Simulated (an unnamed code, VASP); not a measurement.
## GaN in VASP and in the unnamed code

```
Ga N
1.0
     0.28275    2.40338    2.40338
     2.40338    0.28275    2.40338
     2.40338    2.40338    0.28275
Ga N
1 1
Direct
  0.00000 0.00000 0.00000
  0.75000 0.75000 0.75000
```

Alike in both runs: task single point; functional r2SCAN; k mesh 12 × 12 × 12; occupations gaussian, width 0.05 eV; no spin polarisation.

|  | VASP | unnamed code |
| --- | --- | --- |
| version | VASP 6.6.1 | unnamed code |
| potentials or method | VASP PAW PBE potentials, release 64 (Ga_d, N), cutoff 520 eV | scalar-relativistic, plane waves, PAW |
| valence electrons in the cell | 18 | 18 |

|  | VASP | unnamed code | unnamed code less VASP |
| --- | --- | --- | --- |
| gap on the k mesh at the Fermi level (eV) | 0.82 | 0.84 | +0.019 |
| least direct gap on the mesh (eV) | 0.82 | 0.84 | +0.019 |
| pressure (GPa) | 8.4 | 7.2 | -1.12 |
| traceless stress, the component that is largest in VASP (GPa) | -20.70 | -20.34 | +0.369 |
| rms of the force components (eV/Å) | 0.354 | 0.308 | -0.0461 |

VASP's potentials were made for PBE, not for r2SCAN. Atom by atom the forces differ by 0.046 eV/Å (rms over components).

Cost of the runs:

|  | VASP | unnamed code |
| --- | --- | --- |
| wall time | not given | 27 s |
| run on | 1 core | 1 thread |
| processor | Intel Xeon Platinum 8559C (Emerald Rapids) | Intel Xeon at 2.5 GHz (Skylake/Cascade Lake) |
| launch command | `mpirun -np 1 vasp_std > vasp.out` | `dft run input.yaml --threads 1 --pin off --max-ram 2560MiB --backend cpu --events-out ev --progress --plain --runs-dir out` |

Each run was timed once on a host shared with other jobs, which can slow it. A time includes anything else that the run computed. The unnamed code was a development build. These times show the scale of the cost.
